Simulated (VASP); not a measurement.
# Ba5Sr3O8 (P1) in VASP: single point with PBEsol

Aim: the single point of Ba5Sr3O8 with PBEsol.

Everything below comes from runs of VASP 6.6.1. Logs are shortened: lines on timing, memory, paths and dates and some standing lists are left out, and cuts for length are marked.

## (1) The cell of the first run

The typed cell holds 64 atoms: a = 10.715 Å, b = 10.715 Å, c = 10.715 Å, α = 90.00°, β = 90.00°, γ = 90.00°.

## (2) Single point, PBEsol

File INCAR:

```
ALGO     = Normal         # electronic algorithm
EDIFF    = 1E-6           # SCF threshold, eV
ENCUT    = 700            # plane-wave cutoff, eV
GGA      = PS             # functional
GGA_COMPAT= False        
ISIF     = 2              # what is computed and relaxed
ISMEAR   = -1             # smearing method
ISYM     = -1           
LASPH    = True           # aspherical terms in the spheres
LCHARG   = False          # write CHGCAR
LREAL    = Auto         
LWAVE    = False          # write WAVECAR
NBANDS   = 294            # bands
NELM     = 120            # most SCF steps
PREC     = Accurate       # precision mode
SIGMA    = 0.05           # smearing width, eV
```

File KPOINTS:

```
explicit points
1
Reciprocal
  0.25000000   0.25000000   0.25000000 1
```

File POSCAR:

```
Ba5Sr3O8
1.0
   10.7148032389      0.0000000000      0.0000000000
    0.0000000000     10.7148032389      0.0000000000
    0.0000000000      0.0000000000     10.7148032389
O Ba Sr
32 20 12
Direct
    0.2590160000      0.0065930000      0.0063860000
    0.2580210000      0.9942880000      0.4940820000
    0.2597700000      0.4949680000      0.9954640000
    0.2530060000      0.5068280000      0.5079110000
    0.7349950000      0.0021400000      0.0014020000
    0.7360190000      0.9986880000      0.4990440000
    0.7392700000      0.4999300000      0.9993000000
    0.7461980000      0.5013540000      0.5020390000
    0.0129020000      0.2497320000      0.0025960000
    0.0041500000      0.2474540000      0.4970370000
    0.0037800000      0.7505670000      0.0088260000
    0.0105580000      0.7508460000      0.4940440000
    0.4944780000      0.2483720000      0.0053080000
    0.4979720000      0.2402780000      0.4914630000
    0.4978610000      0.7518710000      0.9958700000
    0.4929770000      0.7562340000      0.5047020000
    0.0076360000      0.9928980000      0.2501900000
    0.0001180000      0.9969130000      0.7511090000
    0.9922150000      0.5060300000      0.2492980000
    0.9954870000      0.5027420000      0.7524700000
    0.4946530000      0.0037450000      0.2479470000
    0.4981830000      0.9928910000      0.7526080000
    0.5045030000      0.4956420000      0.2421660000
    0.4995080000      0.5060960000      0.7573290000
    0.2569340000      0.2462030000      0.2449680000
    0.2527790000      0.2608330000      0.7571270000
    0.2473190000      0.7533870000      0.2564320000
    0.2558580000      0.7433110000      0.7450590000
    0.7429230000      0.2592760000      0.2491940000
    0.7473600000      0.2641590000      0.7513590000
    0.7554860000      0.7421530000      0.2516540000
    0.7418790000      0.7409740000      0.7495420000
    0.0048280000      0.9999170000      0.0031460000
    0.0040960000      0.9970580000      0.4972480000
    0.0004240000      0.5004160000      0.0005200000
    0.0002150000      0.5024550000      0.5002310000
    0.4999320000      0.5015940000      0.5016820000
    0.2539430000      0.2489400000      0.4988570000
    0.2536440000      0.7499690000      0.0003840000
    0.7456940000      0.2527920000      0.0016650000
    0.7471320000      0.2514570000      0.4988920000
    0.7475320000      0.7479880000      0.0003510000
    0.7487410000      0.7488690000      0.5003140000
    0.2546380000      0.9983860000      0.7500590000
    0.2523500000      0.5000190000      0.2486260000
    0.7469630000      0.0002000000      0.2500020000
    0.7450240000      0.9980830000      0.7505290000
    0.0021930000      0.2504990000      0.2487070000
    0.0019560000      0.2533770000      0.7518230000
    0.0024590000      0.7470200000      0.7485010000
    0.4990230000      0.2513700000      0.7535530000
    0.4991070000      0.7512240000      0.2502880000
    0.4968680000      0.0015730000      0.0024640000
    0.4971020000      0.9981930000      0.4974260000
    0.4998850000      0.4988200000      0.9992780000
    0.2556430000      0.2506040000      0.0020040000
    0.2528960000      0.7510660000      0.4999730000
    0.2543590000      0.9999660000      0.2500880000
    0.2559010000      0.5018760000      0.7524000000
    0.7475180000      0.5005010000      0.2479970000
    0.7452370000      0.5021110000      0.7526660000
    0.0028490000      0.7494950000      0.2516890000
    0.4985650000      0.2486290000      0.2469460000
    0.4985130000      0.7483730000      0.7504720000
```

Potentials or basis: VASP PAW PBE potentials, release 64 (O, Ba_sv, Sr_sv).

Run with:

```console
> cat potpaw_PBE.64/O/POTCAR potpaw_PBE.64/Ba_sv/POTCAR potpaw_PBE.64/Sr_sv/POTCAR > POTCAR
> mpirun -np 1 vasp_std > vasp.out
```

OUTCAR:

```text
EDIFF = 1E-6
   ENCUT = 700
   GGA = PS
   ISIF = 2
   ISMEAR = -1
   ISYM = -1
   LASPH = True
   LREAL = Auto
   NELM = 120
   PREC = Accurate

 ion  position               nearest neighbor table
   1  0.259  0.007  0.006-  53 2.55  58 2.61  56 2.62  33 2.72  44 2.75  39 2.75
   2  0.258  0.994  0.494-  54 2.56  57 2.61  58 2.62  34 2.72  38 2.73  44 2.74
   3  0.260  0.495  0.995-  55 2.57  59 2.61  56 2.62  45 2.71  39 2.73  35 2.78
   4  0.253  0.507  0.508-  57 2.62  59 2.62  37 2.65  36 2.71  38 2.76  45 2.78
   5  0.735  0.002  0.001-  53 2.55  46 2.67  40 2.69  47 2.69  42 2.73  33 2.89
   6  0.736  0.999  0.499-  54 2.56  46 2.67  43 2.68  47 2.70  41 2.71  34 2.87
[... 67 lines left out ...]
                            63 3.72  44 3.75  39 3.75  46 3.77  52 3.77  51 3.78  40 3.79  47 3.79
  54  0.497  0.998  0.497-   6 2.56   2 2.56  16 2.59  14 2.59  21 2.67  22 2.73  58 3.71  57 3.72
                            38 3.74  52 3.74  44 3.75  46 3.77  63 3.80  43 3.80  47 3.80  64 3.81
  55  0.500  0.499  0.999-   7 2.56   3 2.57  24 2.59  23 2.60  13 2.68  15 2.71  59 3.72  40 3.73
                            61 3.73  56 3.73  51 3.74  60 3.76  42 3.76  45 3.76  39 3.77  63 3.77
  56  0.256  0.251  0.002-  13 2.56   9 2.60  25 2.60   1 2.62   3 2.62  26 2.63  63 3.70  53 3.71
                            51 3.73  55 3.73  45 3.76  58 3.78  48 3.79  59 3.79  33 3.80  49 3.82
  57  0.253  0.751  0.500-  16 2.57  12 2.60   2 2.61  27 2.61   4 2.62  28 2.63  54 3.72  34 3.75
                            52 3.76  64 3.76  37 3.76  44 3.77  62 3.78  58 3.78  50 3.78  36 3.80
  58  0.254  1.000  0.250-  21 2.58   1 2.61   2 2.62  25 2.64  27 2.64  17 2.64  54 3.71  53 3.71
                            63 3.73  52 3.74  33 3.76  34 3.77  38 3.77  56 3.78  57 3.78  39 3.79
  59  0.256  0.502  0.752-  26 2.58  28 2.59   3 2.61  24 2.61   4 2.62  20 2.79  64 3.71  55 3.72
                            51 3.74  37 3.75  39 3.76  50 3.78  56 3.79  57 3.80  49 3.81  35 3.82
  60  0.748  0.501  0.248-  29 2.59  31 2.59  23 2.61  19 2.62   7 2.67   8 2.72  40 3.74  42 3.75
                            55 3.76  52 3.78  41 3.79  35 3.79  43 3.79  63 3.79  37 3.80  62 3.82
  61  0.745  0.502  0.753-  30 2.55  32 2.56  24 2.63   7 2.64  20 2.68   8 2.69  55 3.73  64 3.74
                            42 3.74  37 3.76  51 3.77  40 3.78  43 3.78  50 3.81  35 3.81  41 3.82
  62  0.003  0.749  0.252-  12 2.60  11 2.60  17 2.61  19 2.61  27 2.62  31 2.65  34 3.74  36 3.75
                            57 3.78  33 3.78  45 3.78  35 3.79  58 3.80  39 3.80  43 3.81  60 3.82
  63  0.499  0.249  0.247-  25 2.59  13 2.59  29 2.62  14 2.62  21 2.62  23 2.65  56 3.70  53 3.72
                            40 3.73  58 3.73  38 3.76  46 3.76  45 3.77  55 3.77  41 3.79  60 3.79
  64  0.499  0.748  0.750-  24 2.60  28 2.60  32 2.61  22 2.62  15 2.63  16 2.64  59 3.71  61 3.74
                            44 3.74  39 3.75  37 3.75  57 3.76  47 3.76  55 3.78  42 3.78  43 3.79

IMPORTANT INFORMATION: All symmetrisations will be switched off!
NOSYMM: (Re-)initialisation of all symmetry stuff for point group C_1.

----------------------------------------------------------------------------------------

                                     Primitive cell

  volume of cell :    1230.1345

  direct lattice vectors                    reciprocal lattice vectors
    10.714803239  0.000000000  0.000000000     0.093328825  0.000000000  0.000000000
     0.000000000 10.714803239  0.000000000     0.000000000  0.093328825  0.000000000
     0.000000000  0.000000000 10.714803239     0.000000000  0.000000000  0.093328825

  length of vectors
    10.714803239 10.714803239 10.714803239     0.093328825  0.093328825  0.093328825

  position of ions in fractional coordinates (direct lattice)
     0.259016000  0.006593000  0.006386000
     0.258021000  0.994288000  0.494082000
     0.259770000  0.494968000  0.995464000
     0.253006000  0.506828000  0.507911000
     0.734995000  0.002140000  0.001402000
     0.736019000  0.998688000  0.499044000
[... 56 lines left out ...]
     0.498565000  0.248629000  0.246946000
     0.498513000  0.748373000  0.750472000

  ion indices of the primitive-cell ions
   primitive index   ion index
                 1           1
                 2           2
                 3           3
                 4           4
                 5           5
                 6           6
[... 56 lines left out ...]
                63          63
                64          64

----------------------------------------------------------------------------------------

 KPOINTS: explicit points

Read explicit list of k-points.

 Found      1 k-points:

 Following reciprocal coordinates:
            Coordinates               Weight
  0.250000  0.250000  0.250000      1.000000
   k-points           NKPTS =      1   k-points in BZ     NKDIM =      1   number of bands    NBANDS=    294
   number of dos      NEDOS =    301   number of ions     NIONS =     64
   total plane-waves  NPLWV = 884736
   dimension x,y,z NGX =    96 NGY =   96 NGZ =   96
   dimension x,y,z NGXF=   192 NGYF=  192 NGZF=  192
   ions per type =              32  20  12
   NGX,Y,Z   is equivalent  to a cutoff of  14.89, 14.89, 14.89 a.u.
   NGXF,Y,Z  is equivalent  to a cutoff of  29.79, 29.79, 29.79 a.u.
 SYSTEM =  unknown system
   PREC   = accura    normal or accurate (medium, high low for compatibility)
   ISTART =      0    job   : 0-new  1-cont  2-samecut
   ICHARG =      2    charge: 1-file 2-atom 10-const
   ISPIN  =      1    spin polarized calculation?
   LNONCOLLINEAR =      F non collinear calculations
   LSORBIT =      F    spin-orbit coupling
   LASPH  =      T    aspherical Exc in radial PAW
   ENCUT  =  700.0 eV  51.45 Ry    7.17 a.u.  23.11 23.11 23.11*2*pi/ulx,y,z
   NELM   =    120;   NELMIN=  2; NELMDL= -5     # of ELM steps
   EDIFF  = 0.1E-05   stopping-criterion for ELM
   LREAL  =      T    real-space projection
   EDIFFG = 0.1E-04   stopping-criterion for IOM
   NSW    =      0    number of steps for IOM
   IBRION =     -1    ionic relax: 0-MD 1-quasi-New 2-CG
   NFREE  =      0    steps in history (QN), initial steepest desc. (CG)
   ISIF   =      2    stress and relaxation
   ISYM   =     -1    0-nonsym 1-usesym 2-fastsym
   POTIM  = 0.5000    time-step for ionic-motion
   TEBEG  =    0.0;   TEEND  =   0.0 temperature during run
   PSTRESS=    0.0 pullay stress
   NELECT =     512.0000    total number of electrons
   NUPDOWN=      -1.0000    fix difference up-down
   EMIN   =  10.00;   EMAX   =-10.00  energy-range for DOS
   EFERMI =   0.00;   METHOD = LEGACY
   ISMEAR =    -1;   SIGMA  =   0.05  broadening in eV -4-tet -1-fermi 0-gaus
   EFERMI_NEDOS =   21; number of points for ismear=-14 and -15
   IALGO  =     38    algorithm
   IMIX   =      4    mixing-type and parameters
     AMIX     =   0.40;   BMIX     =  1.00
     AMIX_MAG =   1.60;   BMIX_MAG =  1.00
  volume/ion in A,a.u.               =      19.22       129.71
  Fermi-wavevector in a.u.,A,eV,Ry     =   1.222308  2.309827 20.327602  1.494037
  Thomas-Fermi vector in A             =   2.357459
   LORBIT       =      0    0 simple, 1 ext, 2 COOP (PROOUT), +10 PAW based schemes
   GGA     = PS    functional components
   LHFCALC =     F    Hartree Fock is set to
   AEXX    =    0.0000 exact exchange contribution
   IVDW    =     0    specifies the selected vdW correction
   LEPSILON=     F    determine dielectric tensor
   LRPA    =     F    only Hartree local field effects (RPA)
 non-spin polarized calculation
  energy-cutoff  :      700.00
  volume of cell :     1230.13
 maximum number of plane-waves:     51741
 NGX is ok and might be reduce to    96

 number of electron     512.0000002 magnetization

 Free energy of the ion-electron system (eV)
  ---------------------------------------------------
  ext. energy  EPLUGINS =         0.00000000
  ---------------------------------------------------
  free energy    TOTEN  =      -397.97145361 eV

  energy without entropy =     -397.97145361  energy(sigma->0) =     -397.97145361

 E-fermi :   2.9673     XC(G=0): -10.0976

 val. band max:        1.7263468145   @ k =   0.2500   0.2500   0.2500
 cond. band min:       4.4136132535   @ k =   0.2500   0.2500   0.2500
 fundamental gap:      2.6872664390
 Fermi energy:         2.9672505648

 k-point     1 :       0.2500    0.2500    0.2500
  band No.  band energies     occupation
      1     -30.9208      2.00000
      2     -30.9162      2.00000
      3     -30.9057      2.00000
      4     -30.8871      2.00000
      5     -30.8502      2.00000
      6     -30.8405      2.00000
[... 260 lines left out ...]
    267       5.8119      0.00000
    268       5.8657      0.00000
 [bands above 268 left out]

------------------------ aborting loop because EDIFF is reached ----------------------------------------

  FORCE on cell =-STRESS in cart. coord.  units (eV):
  Direction    XX          YY          ZZ          XY          YZ          ZX
  --------------------------------------------------------------------------------------
  -------------------------------------------------------------------------------------
  Total       12.1072263     11.8770835     12.2587418     -0.6329835      0.6626138     -0.4137098
  in kB       15.7689451     15.4691978     15.9662851     -0.8244235      0.8630153     -0.5388325
  external PRESSURE =      15.7348093 kB  Pullay stress =       0.0000000 kB

 VOLUME and BASIS-vectors are now :
 -----------------------------------------------------------------------------
  energy-cutoff  :      700.00
  volume of cell :     1230.13
      direct lattice vectors                 reciprocal lattice vectors
    10.714803239  0.000000000  0.000000000     0.093328825  0.000000000  0.000000000
     0.000000000 10.714803239  0.000000000     0.000000000  0.093328825  0.000000000
     0.000000000  0.000000000 10.714803239     0.000000000  0.000000000  0.093328825

 POSITION                                       TOTAL-FORCE (eV/Angst)
 -----------------------------------------------------------------------------------
      2.77531      0.07064      0.06842         0.046590      0.049279      0.052052
      2.76464     10.65360      5.29399         0.046025     -0.052080     -0.047607
      2.78338      5.30348     10.66620         0.034012     -0.051452     -0.063619
      2.71091      5.43056      5.44217        -0.045769      0.045676      0.053769
      7.87533      0.02293      0.01502        -0.035200     -0.008738     -0.013597
      7.88630     10.70075      5.34716        -0.037743      0.022372      0.012478
[... 56 lines left out ...]
      5.34203      2.66401      2.64598        -0.005418     -0.005263     -0.000802
      5.34147      8.01867      8.04116        -0.007224      0.006310      0.010196
 -----------------------------------------------------------------------------------
    total drift:                                0.013162      0.012805      0.003374

  FREE ENERGIE OF THE ION-ELECTRON SYSTEM (eV)
  ---------------------------------------------------
  free  energy   TOTEN  =      -397.9714536069 eV

  energy  without entropy=     -397.9714536067  energy(sigma->0) =     -397.97145361
```

Run time: 25 min. Hardware: 1 thread of Intel Xeon Platinum 8259CL at 2.50GHz (Skylake/Cascade Lake), shared host; peak memory 1.7 GiB.

Results:

- Free energy: -397.9715 eV
- Pressure: 1.6 GPa
- Largest force: 0.116 eV/Å
- Band gap on the k mesh: 2.69 eV

Forces in eV/Å, atoms in the order of the input:
```
O    0.047  0.049  0.052
O    0.046 -0.052 -0.048
O    0.034 -0.051 -0.064
O   -0.046  0.046  0.054
O   -0.035 -0.009 -0.014
O   -0.038  0.022  0.012
O   -0.039  0.004  0.005
O    0.042 -0.021 -0.002
O    0.042 -0.001 -0.027
O   -0.027  0.007  0.029
O   -0.024 -0.003  0.043
O    0.034 -0.012 -0.055
O   -0.053  0.004  0.062
O    0.045 -0.045 -0.040
O    0.054 -0.002 -0.061
O   -0.037  0.054  0.061
O    0.032 -0.048 -0.001
O   -0.025  0.028 -0.002
O   -0.051  0.052  0.014
O   -0.012 -0.039 -0.020
O   -0.059  0.067 -0.001
O    0.021 -0.046 -0.002
O    0.063 -0.064 -0.040
O    0.001  0.049  0.048
O    0.051 -0.065 -0.057
O   -0.033  0.037  0.044
O   -0.070  0.074  0.056
O    0.058 -0.050 -0.058
O   -0.033  0.047  0.011
O    0.041  0.041 -0.012
O    0.061 -0.045 -0.012
O   -0.039 -0.044  0.005
Ba  -0.026  0.005 -0.019
Ba  -0.018  0.014  0.022
Ba  -0.009 -0.005 -0.002
Ba  -0.002 -0.023  0.004
Ba  -0.002 -0.009 -0.008
Ba  -0.033  0.013  0.014
Ba  -0.027  0.002  0.001
Ba   0.035 -0.015 -0.018
Ba   0.025 -0.008  0.021
Ba   0.027  0.021 -0.003
Ba   0.022  0.011  0.004
Ba  -0.035  0.019 -0.001
Ba  -0.018  0.000  0.013
Ba   0.031  0.001  0.004
Ba   0.037  0.009 -0.006
Ba  -0.018 -0.002  0.016
Ba  -0.012 -0.021 -0.017
Ba  -0.008  0.023  0.010
Ba   0.005 -0.024 -0.025
Ba   0.009 -0.002 -0.009
Sr  -0.007 -0.002  0.006
Sr  -0.011 -0.007 -0.002
Sr  -0.002  0.005  0.000
Sr   0.001  0.002 -0.001
Sr  -0.004 -0.010  0.000
Sr   0.000  0.001 -0.001
Sr   0.012  0.008  0.004
Sr  -0.005  0.006  0.001
Sr  -0.002  0.007 -0.001
Sr  -0.003 -0.007  0.000
Sr  -0.005 -0.005 -0.001
Sr  -0.007  0.006  0.010
```

Levels at points of the mesh, in eV from the valence-band top:
```tsv
k point	band 252	band 253	band 254	band 255	band 256	band 257	band 258	band 259	band 260	band 261
(0.25, 0.25, 0.25)	-0.13	-0.10	-0.05	-0.02	0.00	2.69	2.71	2.74	3.18	3.22
```

Caveat: the PAW data sets were made with another functional, which shifts forces and pressure a little; spin-orbit coupling is left out, which moves the levels of the heavy elements; a shifted mesh leaves out Γ, where band edges can lie. A k mesh can miss the band edges.
